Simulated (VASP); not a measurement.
Runs of VASP 6.6.1 on ZnBr2. The structure is cubic, space group Fm-3m (No. 225). The conventional cell has a = 6.692 Å, b = 6.692 Å, c = 6.692 Å, α = 90.00°, β = 90.00°, γ = 90.00°. Within 3.8 Å of Zn (site symmetry m-3m) lie 8 Br at 2.90 Å. Br (site symmetry -43m) has 4 Zn at 2.90 Å and 6 Br at 3.35 Å within 3.8 Å. 

```csv
level,k mesh,cutoff (eV),smearing,grid for exact exchange (PRECFOCK),share of exact exchange,screening parameter,gap on the mesh (eV),pressure (GPa)
PBEsol,4 × 4 × 4,500,fermi-dirac 0.001 eV,-,-,-,none,-1.3
PBE-based screened hybrid with 100 % exact exchange,4 × 4 × 4,400,fermi-dirac 0.02 eV,Normal,1,0.1 1/Å,6.14,(a)
PBE-based screened hybrid with 35 % exact exchange,4 × 4 × 4,400,fermi-dirac 0.02 eV,Normal,0.35,0.1 1/Å,(b),-0.9
PBEsol,2 × 2 × 2,500,fermi-dirac 0.02 eV,-,-,-,none,-0.3
PBEsol,4 × 4 × 4,500,fermi-dirac 0.05 eV,-,-,-,none,-1.3
```

Alike in all rows: task single point; potentials or basis VASP PAW PBE potentials, release 64 (Zn, Br); no spin polarisation; cell as given.

Q: Fill in the values left out.

A: (a) -3.4; (b) 1.60.

Caveats: some runs use coarse meshes; the structure was generated, so it needn't be the stable form of ZnBr2; the PAW data sets were made with another functional, which shifts forces and pressure a little; semilocal functionals underestimate gaps, and a narrow one can read as zero (at least some runs); the cell stands under tension (at least some runs).

A k mesh can miss the band edges, and the runs leave out spin-orbit coupling on Br.

A gap of «none» marks levels without a gap at the run's occupations.

Timing: 5 timed runs behind this (inputs of 3 atoms) took 11 s to 13 min of wall time each (median 17 s), on one MPI rank of Intel Xeon 8481C. Launch command: `mpirun -np 1 vasp_std > vasp.out`. The hosts were shared, so the times are rough.
